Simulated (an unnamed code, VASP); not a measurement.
Two plane-wave programs on BaB

INCAR

```
SYSTEM = BaB
ALGO = Normal
EDIFF = 1E-6
EDIFFG = -0.04
ENCUT = 600
GGA = PE
IBRION = 2
ISIF = 3
ISMEAR = 0
LASPH = .True.
LCHARG = .False.
LREAL = .False.
LWAVE = .False.
NELM = 100
NSW = 90
PREC = Accurate
SIGMA = 0.1
```

File KPOINTS:

```
k-points
0
Gamma
  6 6 2
  0 0 0
```

Contents of POSCAR:

```
BaB
1.0
    4.4178091825      0.0000000000      0.0000000000
   -2.2089045912      3.8259349812      0.0000000000
    0.0000000000      0.0000000000     10.7562853969
Ba B
4 4
Direct
    0.3333333333      0.6666666667      0.7500000000
    0.6666666667      0.3333333333      0.2500000000
    0.0000000000      0.0000000000      0.0000000000
    0.0000000000      0.0000000000      0.5000000000
    0.3333333333      0.6666666667      0.1510000000
    0.3333333333      0.6666666667      0.3490000000
    0.6666666667      0.3333333333      0.8490000000
    0.6666666667      0.3333333333      0.6510000000
```

Input for the unnamed code:

```yaml
crystal:
  lattice:
    - [4.4178091825, 0.0, 0.0]
    - [-2.2089045912, 3.8259349812, 0.0]
    - [0.0, 0.0, 10.7562853969]
  atoms:
    - { symbol: Ba, position: [0.3333333333, 0.6666666667, 0.75] }
    - { symbol: Ba, position: [0.6666666667, 0.3333333333, 0.25] }
    - { symbol: Ba, position: [0.0, 0.0, 0.0] }
    - { symbol: Ba, position: [0.0, 0.0, 0.5] }
    - { symbol: B, position: [0.3333333333, 0.6666666667, 0.151] }
    - { symbol: B, position: [0.3333333333, 0.6666666667, 0.349] }
    - { symbol: B, position: [0.6666666667, 0.3333333333, 0.849] }
    - { symbol: B, position: [0.6666666667, 0.3333333333, 0.651] }
basis:
  ecutwfc: 420
kpoints:
  mp_grid: { grid: [6, 6, 2] }
hamiltonian:
  xc: pbe
scf:
  occupations: { method: gaussian, width: 0.1 }
  lower_state_search: "off"
output:
  forces: true
  stress: true
  eigenvalues: true
relax:
  adjacent_minimum: "off"
  f_tol: 0.04
  max_steps: 70
  cell: { stress_tol: 0.4 }
```

Alike in both runs: task relaxation of cell and atoms; functional PBE; k mesh 6 × 6 × 2; occupations gaussian, width 0.1 eV; no spin polarisation.

|  | VASP | unnamed code |
| --- | --- | --- |
| version | VASP 6.6.1 | unnamed code |
| potentials or method | VASP PAW PBE potentials, release 64 (Ba_sv, B), cutoff 600 eV | scalar-relativistic, plane waves, PAW |
| valence electrons in the cell | 52 | 52 |

|  | VASP | unnamed code | unnamed code less VASP |
| --- | --- | --- | --- |
| gap on the k mesh at the Fermi level, each at its own relaxed structure (eV) | none | none | - |
| relaxed volume (Å³/atom) | 26.68 | 26.04 | -0.637 |
| relaxed cell length with the largest relative difference (Å) | 9.091 | 8.998 | -0.0928 |

A gap of «none» marks a metal or a gap that the smearing closes.

Spin-orbit coupling is off throughout. Noted on VASP's run: the volume moved by over 15 %.

How long it took:

|  | unnamed code | VASP |
| --- | --- | --- |
| wall time | 72 s | not given |
| run on | 1 thread | 1 core |
| processor | Intel Xeon Platinum 8488C (Sapphire Rapids) | AMD EPYC 9R45 (Zen 5) |
| launch command | `dft run input.yaml --threads 1 --pin off --max-ram 2560MiB --backend cpu --events-out ev --progress --plain --runs-dir out` | `mpirun -np 1 vasp_std > vasp.out` |

Each run was timed once on a shared host, so it is rough. The unnamed code's time covers its whole relaxation, of 11 steps. The unnamed code was a development build. These times show the scale of the cost.
